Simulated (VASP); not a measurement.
# KBr (P6_3/mmc) in VASP: a series of runs, part 2 of 2

VASP 6.6.1. The steps go on from the part before.

## Step 3: Single point, PBEsol

INCAR

```
SYSTEM = KBr
  PREC = Accurate
  ENCUT = 520
  EDIFF = 1E-6
  ISMEAR = 0
  SIGMA = 0.02
  LREAL = .False.
  LASPH = .True.
  NELM = 60
  ALGO = Normal
  ISIF = 2
  LWAVE = .False.
  LCHARG = .False.
  GGA = PS
  NBANDS = 42
```

KPOINTS

```
regular mesh
0
Gamma
  6 6 2
  0 0 0
```

POSCAR

```
KBr
1.0
    4.5598221906      0.0000000000      0.0000000000
   -2.2799110953      3.9489218538      0.0000000000
    0.0000000000      0.0000000000     15.6673655446
K Br
4 4
Direct
    0.0000000000      0.0000000000      0.0000000000
    0.3333333333      0.6666666667      0.2500000000
    0.0000000000      0.0000000000      0.5000000000
    0.6666666667      0.3333333333      0.7500000000
    0.6666666667      0.3333333333      0.1228328761
    0.6666666667      0.3333333333      0.3771671239
    0.3333333333      0.6666666667      0.6228328761
    0.3333333333      0.6666666667      0.8771671239
```

Potentials or basis: VASP PAW PBE potentials, release 64 (K_sv, Br).

Run with:

```sh
> cat potpaw_PBE.64/K_sv/POTCAR potpaw_PBE.64/Br/POTCAR > POTCAR
> mpirun -np 1 vasp_std > vasp.out
```

OUTCAR:

```text
SYSTEM = KBr
   PREC = Accurate
   ENCUT = 520
   EDIFF = 1E-6
   ISMEAR = 0
   LREAL = .False.
   LASPH = .True.
   NELM = 60
   ISIF = 2
   GGA = PS

 ion  position               nearest neighbor table
   1  0.000  0.000  0.000-   5 3.26   8 3.26   5 3.26   8 3.26   5 3.26   8 3.26
   2  0.333  0.667  0.250-   5 3.30   6 3.30   5 3.30   6 3.30   5 3.30   6 3.30
   3  0.000  0.000  0.500-   6 3.26   7 3.26   6 3.26   7 3.26   6 3.26   7 3.26
   4  0.667  0.333  0.750-   7 3.30   8 3.30   7 3.30   8 3.30   7 3.30   8 3.30
   5  0.667  0.333  0.123-   1 3.26   1 3.26   1 3.26   2 3.30   2 3.30   2 3.30
   6  0.667  0.333  0.377-   3 3.26   3 3.26   3 3.26   2 3.30   2 3.30   2 3.30
   7  0.333  0.667  0.623-   3 3.26   3 3.26   3 3.26   4 3.30   4 3.30   4 3.30
   8  0.333  0.667  0.877-   1 3.26   1 3.26   1 3.26   4 3.30   4 3.30   4 3.30

  LATTYP: Found a hexagonal cell.
 ALAT       =     4.5598221906
 C/A-ratio  =     3.4359597567

  Lattice vectors:

 A1 = (   4.5598221906,   0.0000000000,   0.0000000000)
 A2 = (  -2.2799110953,   3.9489218538,   0.0000000000)
 A3 = (   0.0000000000,   0.0000000000,  15.6673655446)

Analysis of symmetry for initial positions (statically):
=====================================================================
 Subroutine PRICEL returns:
 Original cell was already a primitive cell.

 Routine SETGRP: Setting up the symmetry group for a
 hexagonal supercell.

 Subroutine GETGRP returns: Found 24 space group operations
 (whereof 12 operations were pure point group operations)
 out of a pool of 24 trial point group operations.

The static configuration has the point symmetry D_3d.
 The point group associated with its full space group is D_6h.

Analysis of symmetry for dynamics (positions and initial velocities):
=====================================================================
[... 135 lines left out ...]
  Thomas-Fermi vector in A             =   2.130677
   LORBIT       =      0    0 simple, 1 ext, 2 COOP (PROOUT), +10 PAW based schemes
   GGA     = PS    functional components
   LHFCALC =     F    Hartree Fock is set to
   AEXX    =    0.0000 exact exchange contribution
   IVDW    =     0    specifies the selected vdW correction
   LEPSILON=     F    determine dielectric tensor
   LRPA    =     F    only Hartree local field effects (RPA)
 non-spin polarized calculation
 Gauss-broadening in eV      SIGMA  =   0.02
  energy-cutoff  :      520.00
  volume of cell :      282.11
 maximum number of plane-waves:      7661
 NGX is ok and might be reduce to    36

 number of electron      64.0000005 magnetization

 Free energy of the ion-electron system (eV)
  ---------------------------------------------------
  ext. energy  EPLUGINS =         0.00000000
  ---------------------------------------------------
  free energy    TOTEN  =       -25.71791854 eV

  energy without entropy =      -25.71791854  energy(sigma->0) =      -25.71791854

 E-fermi :  -1.4123     XC(G=0):  -7.6058

 val. band max:       -1.5912448215   @ k =   0.0000   0.0000   0.0000
 cond. band min:       2.5598279823   @ k =   0.0000   0.0000   0.0000
 fundamental gap:      4.1510728039
 Fermi energy:        -1.4122734729

 k-point     1 :       0.0000    0.0000    0.0000
  band No.  band energies     occupation
      1     -29.4380      2.00000
      2     -29.4379      2.00000
      3     -29.2213      2.00000
      4     -29.2212      2.00000
      5     -14.2179      2.00000
      6     -14.1530      2.00000
[... 619 lines left out ...]
     41       6.7864      0.00000
     42       6.8286      0.00000

------------------------ aborting loop because EDIFF is reached ----------------------------------------

  FORCE on cell =-STRESS in cart. coord.  units (eV):
  Direction    XX          YY          ZZ          XY          YZ          ZX
  --------------------------------------------------------------------------------------
  -------------------------------------------------------------------------------------
  Total        0.0770645      0.0770645      0.1041155      0.0000000      0.0000000      0.0000000
  in kB        0.4376655      0.4376655      0.5912939      0.0000000      0.0000000      0.0000000
  external PRESSURE =       0.4888749 kB  Pullay stress =       0.0000000 kB

 VOLUME and BASIS-vectors are now :
 -----------------------------------------------------------------------------
  energy-cutoff  :      520.00
  volume of cell :      282.11
      direct lattice vectors                 reciprocal lattice vectors
     4.559822191  0.000000000  0.000000000     0.219306797  0.126616838  0.000000000
    -2.279911095  3.948921854  0.000000000     0.000000000  0.253233677  0.000000000
     0.000000000  0.000000000 15.667365545     0.000000000  0.000000000  0.063826940

 POSITION                                       TOTAL-FORCE (eV/Angst)
 -----------------------------------------------------------------------------------
      0.00000      0.00000      0.00000         0.000000      0.000000      0.000000
     -0.00000      2.63261      3.91684        -0.000000      0.000000      0.000000
      0.00000      0.00000      7.83368         0.000000      0.000000      0.000000
      2.27991      1.31631     11.75052        -0.000000      0.000000      0.000000
      2.27991      1.31631      1.92447        -0.000000      0.000000      0.007045
      2.27991      1.31631      5.90922        -0.000000      0.000000     -0.007045
     -0.00000      2.63261      9.75815         0.000000     -0.000000      0.007045
     -0.00000      2.63261     13.74290         0.000000      0.000000     -0.007045
 -----------------------------------------------------------------------------------
    total drift:                               -0.000000      0.000000      0.000000

  FREE ENERGIE OF THE ION-ELECTRON SYSTEM (eV)
  ---------------------------------------------------
  free  energy   TOTEN  =       -25.7179185425 eV

  energy  without entropy=      -25.7179185425  energy(sigma->0) =      -25.71791854
```

OSZICAR:

```text
N       E                     dE             d eps       ncg     rms          rms(c)
DAV:   1     0.493097028842E+03    0.49310E+03   -0.27842E+04  1176   0.132E+03
DAV:   2     0.165420886049E+02   -0.47655E+03   -0.46135E+03  1500   0.337E+02
DAV:   3    -0.252129478622E+02   -0.41755E+02   -0.41612E+02  1672   0.873E+01
DAV:   4    -0.263569513345E+02   -0.11440E+01   -0.11409E+01  1720   0.153E+01
DAV:   5    -0.264315401678E+02   -0.74589E-01   -0.74572E-01  1752   0.248E+00    0.628E+00
DAV:   6    -0.257493194509E+02    0.68222E+00   -0.11508E+00  1390   0.335E+00    0.461E+00
DAV:   7    -0.256879360787E+02    0.61383E-01   -0.76848E-01  1376   0.289E+00    0.200E+00
DAV:   8    -0.257130537506E+02   -0.25118E-01   -0.13973E-01  1502   0.157E+00    0.444E-01
DAV:   9    -0.257134081725E+02   -0.35442E-03   -0.45184E-03  1544   0.283E-01    0.194E-01
DAV:  10    -0.257175257012E+02   -0.41175E-02   -0.39963E-03  1278   0.236E-01    0.642E-02
DAV:  11    -0.257177162346E+02   -0.19053E-03   -0.21544E-04  1784   0.511E-02    0.205E-02
DAV:  12    -0.257178955329E+02   -0.17930E-03   -0.14603E-04  1284   0.434E-02    0.750E-03
DAV:  13    -0.257179140092E+02   -0.18476E-04   -0.16182E-05  1392   0.146E-02    0.437E-03
DAV:  14    -0.257179181091E+02   -0.40999E-05   -0.44827E-06  1094   0.687E-03    0.115E-03
DAV:  15    -0.257179185425E+02   -0.43344E-06   -0.60298E-07  1032   0.305E-03
   1 F= -.25717919E+02 E0= -.25717919E+02  d E =-.261930E-38
```

It took 2.3 min on 1 thread of AMD EPYC 9R45 (Zen 5), shared host; peak memory 0.42 GiB.

Results:

| Quantity | Value |
| --- | --- |
| Free energy | -25.7179 eV |
| Pressure | 0.0 GPa |
| Largest force | 0.007 eV/Å |
| Band gap on the k mesh | 4.15 eV |

Forces in eV/Å, atoms in the order of the input:
```
K    0.000  0.000  0.000
K    0.000  0.000  0.000
K    0.000  0.000  0.000
K    0.000  0.000  0.000
Br   0.000  0.000  0.007
Br   0.000  0.000 -0.007
Br   0.000  0.000  0.007
Br   0.000  0.000 -0.007
```

Levels at points of the mesh, in eV from the valence-band top:
```csv
k point,band 29,band 30,band 31,band 32,band 33,band 34,band 35,band 36
"(0.00, 0.00, 0.00)",-0.20,-0.11,-0.11,0.00,4.15,5.19,5.45,6.53
"(0.50, 0.00, 0.00)",-0.40,-0.38,-0.27,-0.22,5.53,5.91,6.37,6.88
"(0.00, 0.00, 0.50)",-0.15,-0.15,-0.15,-0.15,4.52,4.52,6.12,6.12
"(0.50, 0.00, 0.50)",-0.39,-0.39,-0.25,-0.25,5.71,5.71,6.55,6.55
```

Caveat: the PAW data sets were made with another functional, which shifts forces and pressure a little.

## Step 4: Single point, PBEsol

INCAR

```
SYSTEM = KBr
PREC = Accurate ; ENCUT = 520
EDIFF = 1E-6 ; ISMEAR = 0
SIGMA = 0.02 ; LREAL = .FALSE.
LASPH = .TRUE. ; NELM = 60
ALGO = Normal ; ISIF = 2
LWAVE = .FALSE. ; LCHARG = .FALSE.
GGA = PS ; NBANDS = 60
```

KPOINTS

```
regular mesh
0
G
  6 6 1
  0 0 0
```

POSCAR

```
KBr
1.0
    4.5812863532      0.0000000000      0.0000000000
   -2.2906431766      3.9675103639      0.0000000000
    0.0000000000      0.0000000000     23.2641360193
K Br
6 6
Direct
    0.0000000000      0.0000000000     -0.0011429740
    0.3333333333      0.6666666667      0.1666666667
    0.0000000000      0.0000000000      0.3344763073
    0.6666666667      0.3333333333      0.4988570260
    0.3333333333      0.6666666667      0.6666666667
    0.6666666667      0.3333333333      0.8344763073
    0.6666666667      0.3333333333      0.0812515305
    0.6666666667      0.3333333333      0.2520818028
    0.3333333333      0.6666666667      0.4166666667
    0.0000000000      0.0000000000      0.5812515305
    0.0000000000      0.0000000000      0.7520818028
    0.3333333333      0.6666666667      0.9166666667
```

Run with:

```sh
> cat potpaw_PBE.64/K_sv/POTCAR potpaw_PBE.64/Br/POTCAR > POTCAR
> mpirun -np 1 vasp_std > vasp.out
```

Wall time 3.2 min (1 thread of AMD EPYC 9R45 (Zen 5), shared host); peak memory 0.54 GiB.

Results (log left out):

```
Free energy            : -38.6345 eV
Pressure               : 0.1 GPa
Largest force          : 0.004 eV/Å
Band gap on the k mesh : 4.20 eV
```

Forces in eV/Å, atoms in the order of the input:
```
K    0.000  0.000  0.000
K    0.000  0.000  0.000
K    0.000  0.000  0.000
K    0.000  0.000  0.000
K    0.000  0.000  0.000
K    0.000  0.000  0.000
Br   0.000  0.000  0.004
Br   0.000  0.000 -0.004
Br   0.000  0.000  0.000
Br   0.000  0.000  0.004
Br   0.000  0.000 -0.004
Br   0.000  0.000  0.000
```

Levels at points of the mesh, in eV from the valence-band top:
| k point | band 46 | band 47 | band 48 | band 49 | band 50 | band 51 |
| --- | --- | --- | --- | --- | --- | --- |
| (0.00, 0.00, 0.00) | -0.08 | -0.08 | 0.00 | 4.20 | 4.74 | 4.93 |
| (0.50, 0.00, 0.00) | -0.36 | -0.24 | -0.17 | 5.57 | 5.83 | 6.04 |

Caveat: the PAW data sets were made with another functional, which shifts forces and pressure a little.

## Step 5: The runs side by side

```tsv
task	cell	k mesh	cutoff (eV)	gap on the mesh (eV)	pressure (GPa)
relaxation of cell and atoms	relaxed from a = 4.631, b = 4.631, c = 7.562 Å, angles 90.0, 90.0, 120.0°, 4 atoms, atomic positions A	6 × 6 × 3	600	3.99	0.0
single point	a = 4.560, b = 4.560, c = 15.667 Å, angles 90.0, 90.0, 120.0°, 8 atoms, atomic positions B	6 × 6 × 2	520	4.15	0.0
single point	a = 4.581, b = 4.581, c = 23.264 Å, angles 90.0, 90.0, 120.0°, 12 atoms, atomic positions C	6 × 6 × 1	520	4.20	0.1
```

Alike in all rows: level PBEsol; potentials or basis VASP PAW PBE potentials, release 64 (K_sv, Br); no spin polarisation; smearing gaussian 0.02 eV.

Caveats: the PAW data sets were made with another functional, which shifts forces and pressure a little.

Total energies depend on the potentials used, so only differences within one code and one set of settings carry meaning.
